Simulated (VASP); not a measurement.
Set up this calculation in VASP 6.6.1, as the native input.

| Property | Result |
| --- | --- |
| Task | single point |
| Functional | PBE |
| Dispersion | D3(BJ) |
| Potentials or basis | VASP PAW PBE potentials, release 64 (Cd, S) |
| Cutoff | 500 eV |
| k mesh | 8 × 8 × 8 |
| Occupations | gaussian, width 0.02 eV |
| Spin | no spin polarisation |
| Dipole correction | no |
| Further INCAR settings | ALGO = Normal; EDIFF = 1e-06; NBANDS = 16 |

The structure of CdS lies in POSCAR:

```
CdS
1.0
    0.0000000000      2.9264805383      2.9264805383
    2.9264805383      0.0000000000      2.9264805383
    2.9264805383      2.9264805383      0.0000000000
Cd S
1 1
Direct
    0.0000000000      0.0000000000      0.0000000000
    0.2500000000      0.2500000000      0.2500000000
```

The input as run:

INCAR

```
SYSTEM = CdS
PREC = Accurate ; ENCUT = 500
EDIFF = 1E-6 ; ISMEAR = 0
SIGMA = 0.02 ; LREAL = .FALSE.
LASPH = .TRUE. ; NELM = 120
ALGO = Normal ; ISIF = 2
LWAVE = .FALSE. ; LCHARG = .FALSE.
GGA = PE ; IVDW = 12
NBANDS = 16 ; GGA_COMPAT = .FALSE.
```

KPOINTS

```
regular mesh
0
G
  8 8 8
  0 0 0
```

Potentials or basis: VASP PAW PBE potentials, release 64 (Cd, S).

Launch:

```console
$ cat potpaw_PBE.64/Cd/POTCAR potpaw_PBE.64/S/POTCAR > POTCAR
$ mpirun -np 1 vasp_std > vasp.out
```

It gave:

| Property | Result |
| --- | --- |
| Pressure | 0.3 GPa |
| Band gap on the k mesh | 1.13 eV |
| Dispersion energy per atom | -0.303 eV |

Run time: 42 s on 1 thread of Intel(R) Xeon(R) Platinum 8259CL CPU @ 2.50GHz (Skylake/Cascade Lake) (shared host), peak memory 0.18 GiB.
